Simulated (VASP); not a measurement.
# SbC (P4/mmm) in VASP: relaxation of cell and atoms with PBE

Aim: the relaxation of cell and atoms of SbC with PBE.

Everything below comes from runs of VASP 6.6.1. Logs are shortened: lines on timing, memory, paths and dates and some standing lists are left out, and cuts for length are marked.

### 1 The cell of the first run

It takes space group P4/mmm (No. 123, tetragonal). The conventional cell has a = 3.397 Å, b = 3.397 Å, c = 3.827 Å, α = 90.00°, β = 90.00°, γ = 90.00°. Within 4.0 Å of Sb (site symmetry 4/mmm) lie 8 C at 3.07 Å and 6 Sb at 3.40 to 3.83 Å. C (site symmetry 4/mmm) has 8 Sb at 3.07 Å and 6 C at 3.40 to 3.83 Å within 4.0 Å.

The cell was generated, and may not be a known phase.

### 2 Relaxation of cell and atoms, PBE

INCAR

```
ALGO = Normal
EDIFF = 1E-7
EDIFFG = -0.04
ENCUT = 600
GGA = PE
GGA_COMPAT = False
IBRION = 2
ISIF = 3
ISMEAR = 0
LASPH = True
LCHARG = False
LREAL = False
LWAVE = False
NELM = 120
NELMIN = 4
NSW = 90
PREC = Accurate
SIGMA = 0.1
```

KPOINTS

```
k-points
0
Gamma
  6 6 4
```

POSCAR

```
SbC
1.0
    3.3971632100      0.0000000000      0.0000000000
    0.0000000000      3.3971632100      0.0000000000
    0.0000000000      0.0000000000      3.8274706800
Sb C
1 1
Direct
    0.0000000000      0.0000000000      0.0000000000
    0.5000000000      0.5000000000      0.5000000000
```

Potentials or basis: VASP PAW PBE potentials, release 64 (Sb, C).

Launch:

```console
$ cat potpaw_PBE.64/Sb/POTCAR potpaw_PBE.64/C/POTCAR > POTCAR
$ mpirun -np 1 vasp_std > vasp.out
```

OUTCAR:

```text
EDIFF = 1E-7
   EDIFFG = -0.04
   ENCUT = 600
   GGA = PE
   IBRION = 2
   ISIF = 3
   ISMEAR = 0
   LASPH = True
   LREAL = False
   NELM = 120
   NELMIN = 4
   NSW = 90
   PREC = Accurate

 ion  position               nearest neighbor table
   1  0.000  0.000  0.000-
   2  0.500  0.500  0.500-

  LATTYP: Found a simple tetragonal cell.
 ALAT       =     3.3971632100
 C/A-ratio  =     1.1266667050

  Lattice vectors:

 A1 = (   3.3971632100,   0.0000000000,   0.0000000000)
 A2 = (   0.0000000000,   3.3971632100,   0.0000000000)
 A3 = (   0.0000000000,   0.0000000000,   3.8274706800)

Analysis of symmetry for initial positions (statically):
=====================================================================
 Subroutine PRICEL returns:
 Original cell was already a primitive cell.

 Routine SETGRP: Setting up the symmetry group for a
 simple tetragonal supercell.

 Subroutine GETGRP returns: Found 16 space group operations
 (whereof 16 operations were pure point group operations)
 out of a pool of 16 trial point group operations.

The static configuration has the point symmetry D_4h.

Analysis of symmetry for dynamics (positions and initial velocities):
=====================================================================
 Subroutine PRICEL returns:
 Original cell was already a primitive cell.

 Routine SETGRP: Setting up the symmetry group for a
 simple tetragonal supercell.

 Subroutine GETGRP returns: Found 16 space group operations
 (whereof 16 operations were pure point group operations)
 out of a pool of 16 trial point group operations.

The dynamic configuration has the point symmetry D_4h.

 Subroutine INISYM returns: Found 16 space group operations
 (whereof 16 operations are pure point group operations),
 and found     1 'primitive' translations

----------------------------------------------------------------------------------------

                                     Primitive cell

  volume of cell :      44.1718

  direct lattice vectors                    reciprocal lattice vectors
     3.397163210  0.000000000  0.000000000     0.294363249  0.000000000  0.000000000
     0.000000000  3.397163210  0.000000000     0.000000000  0.294363249  0.000000000
     0.000000000  0.000000000  3.827470680     0.000000000  0.000000000  0.261269147

  length of vectors
     3.397163210  3.397163210  3.827470680     0.294363249  0.294363249  0.261269147

  position of ions in fractional coordinates (direct lattice)
     0.000000000  0.000000000  0.000000000
     0.500000000  0.500000000  0.500000000

  ion indices of the primitive-cell ions
   primitive index   ion index
                 1           1
                 2           2

----------------------------------------------------------------------------------------

 KPOINTS: k-points

Automatic generation of k-mesh.
 Grid dimensions read from file:
 generate k-points for:    6    6    4

 Generating k-lattice:

  Cartesian coordinates                     Fractional coordinates (reciprocal lattice)
     0.049060542  0.000000000  0.000000000     0.166666667  0.000000000  0.000000000
     0.000000000  0.049060542  0.000000000     0.000000000  0.166666667  0.000000000
     0.000000000  0.000000000  0.065317287     0.000000000  0.000000000  0.250000000

  Length of vectors
     0.049060542  0.049060542  0.065317287

  Shift w.r.t. Gamma in fractional coordinates (k-lattice)
     0.000000000  0.000000000  0.000000000

 Subroutine IBZKPT returns following result:
 ===========================================

 Found     30 irreducible k-points:

 Following reciprocal coordinates:
            Coordinates               Weight
  0.000000  0.000000  0.000000      1.000000
  0.166667  0.000000  0.000000      4.000000
  0.333333  0.000000  0.000000      4.000000
  0.500000  0.000000  0.000000      2.000000
  0.166667  0.166667  0.000000      4.000000
  0.333333  0.166667  0.000000      8.000000
[... 16 lines left out ...]
  0.333333  0.000000  0.500000      4.000000
  0.500000  0.000000  0.500000      2.000000
 [... further k-points ...]
   k-points           NKPTS =     30   k-points in BZ     NKDIM =     30   number of bands    NBANDS=      8
   number of dos      NEDOS =    301   number of ions     NIONS =      2
   total plane-waves  NPLWV =  25088
   dimension x,y,z NGX =    28 NGY =   28 NGZ =   32
   dimension x,y,z NGXF=    56 NGYF=   56 NGZF=   64
   ions per type =               1   1
   NGX,Y,Z   is equivalent  to a cutoff of  13.70, 13.70, 13.90 a.u.
   NGXF,Y,Z  is equivalent  to a cutoff of  27.40, 27.40, 27.80 a.u.
 SYSTEM =  unknown system
   PREC   = accura    normal or accurate (medium, high low for compatibility)
   ISTART =      0    job   : 0-new  1-cont  2-samecut
   ICHARG =      2    charge: 1-file 2-atom 10-const
   ISPIN  =      1    spin polarized calculation?
   LNONCOLLINEAR =      F non collinear calculations
   LSORBIT =      F    spin-orbit coupling
   LASPH  =      T    aspherical Exc in radial PAW
   ENCUT  =  600.0 eV  44.10 Ry    6.64 a.u.   6.78  6.78  7.64*2*pi/ulx,y,z
   NELM   =    120;   NELMIN=  4; NELMDL= -5     # of ELM steps
   EDIFF  = 0.1E-06   stopping-criterion for ELM
   LREAL  =      F    real-space projection
   EDIFFG = -.4E-01   stopping-criterion for IOM
   NSW    =     90    number of steps for IOM
   IBRION =      2    ionic relax: 0-MD 1-quasi-New 2-CG
   NFREE  =      1    steps in history (QN), initial steepest desc. (CG)
   ISIF   =      3    stress and relaxation
   ISYM   =      2    0-nonsym 1-usesym 2-fastsym
   POTIM  = 0.5000    time-step for ionic-motion
   TEBEG  =    0.0;   TEEND  =   0.0 temperature during run
   PSTRESS=    0.0 pullay stress
   NELECT =       9.0000    total number of electrons
   NUPDOWN=      -1.0000    fix difference up-down
   EMIN   =  10.00;   EMAX   =-10.00  energy-range for DOS
   EFERMI =   0.00;   METHOD = LEGACY
   ISMEAR =     0;   SIGMA  =   0.10  broadening in eV -4-tet -1-fermi 0-gaus
   EFERMI_NEDOS =   21; number of points for ismear=-14 and -15
   IALGO  =     38    algorithm
   IMIX   =      4    mixing-type and parameters
     AMIX     =   0.40;   BMIX     =  1.00
     AMIX_MAG =   1.60;   BMIX_MAG =  1.00
  volume/ion in A,a.u.               =      22.09       149.04
  Fermi-wavevector in a.u.,A,eV,Ry     =   0.963328  1.820426 12.626213  0.928000
  Thomas-Fermi vector in A             =   2.092864
   LORBIT       =      0    0 simple, 1 ext, 2 COOP (PROOUT), +10 PAW based schemes
   GGA     = PE    functional components
   LHFCALC =     F    Hartree Fock is set to
   AEXX    =    0.0000 exact exchange contribution
   IVDW    =     0    specifies the selected vdW correction
   LEPSILON=     F    determine dielectric tensor
   LRPA    =     F    only Hartree local field effects (RPA)
 conjugate gradient relaxation of ions
 non-spin polarized calculation
 Gauss-broadening in eV      SIGMA  =   0.10
  energy-cutoff  :      600.00
  volume of cell :       44.17
 maximum number of plane-waves:      1500
 NGX is ok and might be reduce to    28

--------------------------------------- Ionic step        1  -------------------------------------------

 number of electron       9.0000000 magnetization

 Free energy of the ion-electron system (eV)
  ---------------------------------------------------
  ext. energy  EPLUGINS =         0.00000000
  ---------------------------------------------------
  free energy    TOTEN  =        -7.93747592 eV

  energy without entropy =       -7.92432697  energy(sigma->0) =       -7.93090145

 E-fermi :   4.9996     XC(G=0):  -9.7112

 val. band max:        4.9976663241   @ k =   0.1667   0.1667   0.5000
 cond. band min:       5.0289049591   @ k =   0.3333   0.1667   0.5000
 fundamental gap:      0.0312386350
 Fermi energy:         4.9996296764

 k-point     1 :       0.0000    0.0000    0.0000
  band No.  band energies     occupation
      1      -7.0350      2.00000
      2      -1.1831      2.00000
      3       3.0518      2.00000
      4       4.6221      2.00000
      5       4.6221      2.00000
      6       9.3048      0.00000
      7       9.7809      0.00000
      8       9.7809      0.00000

 k-point     2 :       0.1667    0.0000    0.0000
  band No.  band energies     occupation
      1      -6.7143      2.00000
      2      -1.5063      2.00000
      3       3.3541      2.00000
      4       3.9451      2.00000
      5       4.8572      1.95605
      6       8.2146      0.00000
      7       8.8411      0.00000
      8       9.6045      0.00000
[... 372 lines left out ...]
 POSITION                                       TOTAL-FORCE (eV/Angst)
 -----------------------------------------------------------------------------------
      3.07745     -0.00000      3.26873        -0.000000      0.000000      0.000000
      1.53872      1.53872      1.63436         0.000000     -0.000000      0.000000
 -----------------------------------------------------------------------------------
    total drift:                               -0.000000      0.000000      0.000000

  FREE ENERGIE OF THE ION-ELECTRON SYSTEM (eV)
  ---------------------------------------------------
  free  energy   TOTEN  =        -8.8599068322 eV

  energy  without entropy=       -8.8545568764  energy(sigma->0) =       -8.85723185

--------------------------------------- Ionic step        5  -------------------------------------------

 number of electron       8.9999999 magnetization

 Free energy of the ion-electron system (eV)
  ---------------------------------------------------
  ext. energy  EPLUGINS =         0.00000000
  ---------------------------------------------------
  free energy    TOTEN  =        -8.86138676 eV

  energy without entropy =       -8.85484190  energy(sigma->0) =       -8.85811433

 E-fermi :   8.9831     XC(G=0): -11.2844

 val. band max:        8.9824083341   @ k =   0.5000   0.3333   0.5000
 cond. band min:       8.9920359795   @ k =   0.1667   0.0000   0.2500
 fundamental gap:      0.0096276453
 Fermi energy:         8.9831151662

 k-point     1 :       0.0000    0.0000    0.0000
  band No.  band energies     occupation
      1      -5.6192      2.00000
      2       4.9291      2.00000
      3       7.0060      2.00000
      4       8.0218      2.00000
      5       8.0218      2.00000
      6      14.5911      0.00000
      7      15.1439      0.00000
      8      16.3901      0.00000

 k-point     2 :       0.1667    0.0000    0.0000
  band No.  band energies     occupation
      1      -5.1945      2.00000
      2       3.6380      2.00000
      3       7.3915      2.00000
      4       7.9123      2.00000
      5       8.3707      2.00000
      6      14.3879      0.00000
      7      15.0932      0.00000
      8      15.6333      0.00000
[... 264 lines left out ...]
 POSITION                                       TOTAL-FORCE (eV/Angst)
 -----------------------------------------------------------------------------------
      0.00000      0.00000      0.00000        -0.000000      0.000000      0.000000
      1.54214      1.54214      1.62479         0.000000     -0.000000      0.000000
 -----------------------------------------------------------------------------------
    total drift:                                0.000000      0.000000      0.000000

  FREE ENERGIE OF THE ION-ELECTRON SYSTEM (eV)
  ---------------------------------------------------
  free  energy   TOTEN  =        -8.8613867557 eV

  energy  without entropy=       -8.8548418978  energy(sigma->0) =       -8.85811433

 reached required accuracy - stopping structural energy minimisation
```

Run time: 33 s. Hardware: 1 thread of Intel Xeon 8481C, shared host; peak memory 0.18 GiB.

What came out:

```yaml
Free_energy: -8.8614 eV
Relaxed_volume: 15.46 Å³/atom
Relaxed_cell: a = 3.084 Å, b = 3.084 Å, c = 3.250 Å, α = 90.00°, β = 90.00°, γ = 90.00°
Space_group_after_relaxing_to_0.1_Å: P4/mmm (No. 123)
Energy_gained_by_relaxing: 462.0 meV/atom
Ionic_steps: 5
Pressure_after_relaxing: 0.0 GPa
```

Stress tensor (GPa, compression positive):
```
 0.10  0.00  0.00
 0.00  0.10  0.00
 0.00  0.00 -0.18
```

The path:
| step | energy change (eV) | largest force (eV/Å) | pressure (GPa) | volume (Å³) |
| --- | --- | --- | --- | --- |
| 1 | 0.0000 | 0.0000 | -16.15 | 44.17 |
| 2 | -0.8871 | 0.0000 | -0.52 | 31.41 |
| 3 | -0.8879 | 0.0000 | 0.20 | 31.16 |
| 4 | -0.9224 | 0.0000 | 0.00 | 30.96 |
| 5 | -0.9239 | 0.0000 | 0.00 | 30.91 |

Final structure:
```cif
data_structure
_symmetry_space_group_name_H-M 'P 1'
_symmetry_Int_Tables_number 1
_cell_length_a 3.0843
_cell_length_b 3.0843
_cell_length_c 3.2496
_cell_angle_alpha 90.000
_cell_angle_beta 90.000
_cell_angle_gamma 90.000
_cell_volume 30.91
loop_
_atom_site_label
_atom_site_type_symbol
_atom_site_fract_x
_atom_site_fract_y
_atom_site_fract_z
_atom_site_occupancy
Sb1 Sb 0.00000 0.00000 0.00000 1
C1 C 0.50000 0.50000 0.50000 1
```

Caveat: the k points lie up to 0.48 Å⁻¹ apart in the final cell; the volume moved by over 15 % at a fixed basis, so the end points are rough; the highest band is partly filled, so the run has too few bands; spin-orbit coupling is left out, which moves the levels of the heavy elements.
